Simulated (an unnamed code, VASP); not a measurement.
One calculation of RuRh2, two programs

INCAR

```
SYSTEM = RuRh2
PREC = Accurate ; ENCUT = 520
EDIFF = 1E-6 ; ISMEAR = 0
SIGMA = 0.1 ; LREAL = .False.
LASPH = .True. ; NELM = 150
ALGO = Normal ; ISIF = 2
LWAVE = .False. ; LCHARG = .False.
ISPIN = 2 ; MAGMOM = 1 1 1
LORBIT = 11 ; LMAXMIX = 4
GGA = PE ; NBANDS = 33
```

Contents of KPOINTS:

```
Automatic mesh
0
Gamma
  6 6 4
  0 0 0
```

File POSCAR:

```
RuRh2
1.0
    2.7207337608      0.0000000000      0.0000000000
    0.0000000000      2.7207337608      0.0000000000
    0.0000000000      0.0000000000      6.1123619320
Ru Rh
1 2
Direct
    0.0000000000      0.0000000000      0.0000000000
    0.5000000000      0.5000000000      0.7068415470
    0.5000000000      0.5000000000      0.2931584530
```

Input for the unnamed code:

```yaml
crystal:
  lattice:
    - [2.7207337608, 0.0, 0.0]
    - [0.0, 2.7207337608, 0.0]
    - [0.0, 0.0, 6.112361932]
  atoms:
    - { symbol: Ru, position: [0.0, 0.0, 0.0], spin: 1.0 }
    - { symbol: Rh, position: [0.5, 0.5, 0.706841547], spin: 1.0 }
    - { symbol: Rh, position: [0.5, 0.5, 0.293158453], spin: 1.0 }
basis:
  ecutwfc: 420
kpoints:
  mp_grid: { grid: [6, 6, 4] }
hamiltonian:
  xc: pbe
scf:
  occupations: { method: gaussian, width: 0.1 }
  lower_state_search: "off"
output:
  forces: true
  stress: true
  eigenvalues: true
  populations: true
magnetization:
  spin_polarized: true
```

Change from the starting cell: species swapped into the FeSi2 type (P4/mmm, No. 123).

Alike in both runs: task single point; functional PBE; k mesh 6 × 6 × 4; occupations gaussian, width 0.1 eV; collinear spin.

|  | VASP | unnamed code |
| --- | --- | --- |
| version | VASP 6.6.1 | unnamed code |
| potentials or method | VASP PAW PBE potentials, release 64 (Ru_pv, Rh_pv) | scalar-relativistic, plane waves, PAW |
| plane-wave cutoff (eV) | 520 | 420 |
| valence electrons in the cell | 44 | 50 |

```csv
,VASP,unnamed code,unnamed code less VASP
gap on the k mesh at the Fermi level (eV),none,none,-
pressure (GPa),0.0,0.1,+0.03
"traceless stress, the component that is largest in VASP (GPa)",-0.02,-0.07,-0.055
rms of the force components (eV/Å),0.007,0.008,+0.0007
net moment per atom (μB),0.00,0.00,0.000
```

Atom by atom the forces differ by 0.001 eV/Å (rms over components). A gap of «none» marks a metal or a gap that the smearing closes. With one functional, cell and mesh, what is left measures potentials, basis and numerics. VASP's potentials hold 44 valence electrons a cell and the unnamed code's 50, so a difference there can come from the potentials and not from the codes. The unnamed code's warnings: seeded moment not kept.

The k mesh is coarse, so the values compare programs but aren't converged.

Cost of the runs:

|  | unnamed code | VASP |
| --- | --- | --- |
| wall time | 9.6 s | not given |
| run on | 1 thread | 1 core |
| processor | Arm Neoverse V1 | AMD EPYC 7R13 (Zen 3) |
| launch command | `dft run input.yaml --threads 1 --pin off --max-ram 2560MiB --backend cpu --events-out ev --progress --plain --runs-dir out` | `mpirun -np 1 vasp_std > vasp.out` |

Each time is that of a single run on a host shared with other jobs, which can slow it. A run may also have computed things that aren't shown. The unnamed code was a development build. These times show the scale of the cost.
